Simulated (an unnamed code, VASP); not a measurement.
## La in VASP and in the unnamed code

```
La
1.0
     5.95745    0.00000    0.00000
    -2.97873    5.15931    0.00000
     0.00000    0.00000    3.65192
La
3
Direct
  0.00000 0.00000 0.00000
  0.33333 0.66667 0.50000
  0.66667 0.33333 0.50000
```

Alike in both runs: task relaxation of cell and atoms; functional LDA; k mesh 6 × 6 × 9; occupations fermi-dirac, width 0.1 eV; no spin polarisation.

|  | VASP | unnamed code |
| --- | --- | --- |
| version | VASP 6.6.1 | unnamed code |
| potentials or method | VASP PAW LDA potentials, release 64 (La), cutoff 600 eV | plane waves (420 eV) with PAW, scalar-relativistic |
| valence electrons in the cell | 33 | 33 |

|  | VASP | unnamed code | unnamed code less VASP |
| --- | --- | --- | --- |
| relaxed volume (Å³/atom) | 32.39 | 32.51 | +0.117 |
| relaxed cell length with the largest relative difference (Å) | 3.425 | 3.432 | +0.0072 |

LDA's correlation is that of Perdew and Zunger in VASP and of Perdew and Wang (1992) in the unnamed code.

Spin-orbit coupling is off throughout.
